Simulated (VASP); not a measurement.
A run of VASP 6.6.1:

The input INCAR:

```
SYSTEM = Mg23ZnO24
PREC = Accurate
ENCUT = 520
EDIFF = 1E-7
ISMEAR = 0
SIGMA = 0.05
LREAL = Auto
LASPH = .True.
NELM = 150
ALGO = Normal
ISIF = 2
LWAVE = .False.
LCHARG = .False.
ISPIN = 2
MAGMOM = 0 0 0 0 0 0 0 0 0 0 0 0 0 0 0 0 0 0 0 0 0 0 0 0 0 0 0 0 0 0 0 0 0 0 0 0 0 0 0 0 0 0 0 0 0 0 0 0
LORBIT = 11
GGA = PE
NBANDS = 135
LUSENCCL = .False.
```

The input KPOINTS:

```
regular mesh
0
Gamma
  2 2 2
  0 0 0
```

The input POSCAR:

```
Mg23ZnO24
1.0
   -4.9616800000      2.8646280000     -4.9828820000
    4.9616800000     -2.8646280000     -4.9828820000
   -4.9616800000     -8.5938830000      4.9828810000
Zn Mg O
1 23 24
Direct
    0.9972597272      0.8294471883      0.8334192437
    0.5021782924      0.3346108314      0.8333889862
    0.1662571004      0.4982844880      0.6674007870
    0.6652266149      0.9977716366      0.6658496836
    0.3321275846      0.1652975021      0.4999579315
    0.8311489964      0.6655426329      0.4999287262
    0.4983454294      0.8318679460      0.3328643159
    0.9987248119      0.3322366944      0.3336360751
    0.6654475853      0.4984964086      0.1666766698
    0.1647950479      0.9988929358      0.1666276489
    0.8328290306      0.1651785022      0.0007166103
    0.3319389909      0.6640045732     -0.0007734761
    0.5825253828      0.7501810413      0.8332032164
    0.0835181678      0.2470002338      0.8331833402
    0.7493957028      0.4145363623      0.6659228123
    0.2493642688      0.9170988183      0.6678571341
    0.9154914574      0.0819224275      0.4998248636
    0.4150814706      0.5819208917      0.5000574597
    0.0822075275      0.7488320989      0.3337558687
    0.5818898951      0.2483798027      0.3330663048
    0.2490469079      0.4152217205      0.1668113214
    0.7485633887      0.9151841280      0.1664812800
    0.4150733262      0.0825309421     -0.0012938248
    0.9168157023      0.5818393021      0.0007524527
    0.7942959175      0.6268144153      0.8333368645
    0.3026884773      0.1357341309      0.8332932048
    0.9661843417      0.2982215279      0.6669117849
    0.4652746606      0.7990650661      0.6665016380
    0.1322257417      0.9654304043      0.5003932625
    0.6318746723      0.4651879247      0.4998545536
    0.2987052110      0.6319103961      0.3333166238
    0.7986325170      0.1318785392      0.3332177474
    0.4652172527      0.2981052929      0.1662947852
    0.9656386884      0.7986749573      0.1668100168
    0.6322408334      0.9657962205     -0.0000065064
    0.1324200200      0.4643412112     -0.0003444956
    0.3833454909      0.5498906394      0.8333284656
    0.8813605013      0.0490551620      0.8332266121
    0.5496054259      0.2149289193      0.6660612008
    0.0491748954      0.7145839924      0.6657564017
    0.7151539915      0.8819553017      0.4994693482
    0.2154017720      0.3820628208      0.5003024257
    0.8819040182      0.5488585285      0.3336618990
    0.3816870691      0.0485174236      0.3330106283
    0.0490873633      0.2156946803      0.1671226764
    0.5484249722      0.7150940899      0.1661957010
    0.2168418432      0.8821157306      0.0007673649
    0.7168300399      0.3820565587      0.0006200007
```

Potentials or basis: VASP PAW PBE potentials, release 64 (Zn, Mg, O).

The run is started by

```sh
$ cat potpaw_PBE.64/Zn/POTCAR potpaw_PBE.64/Mg/POTCAR potpaw_PBE.64/O/POTCAR > POTCAR
$ mpirun -np 1 vasp_std > vasp.out
```

Hardware: 1 × NVIDIA H100 80GB with 1 thread of AMD EPYC 7R13 Processor (Zen 3) (shared host).

Estimate the wall time of this run.

Run time: 6.8 min on 1 × NVIDIA H100 80GB with 1 thread of AMD EPYC 7R13 Processor (Zen 3), with other jobs on the host, peak memory 2.1 GiB. Counts: scf iterations 19, k points 8.
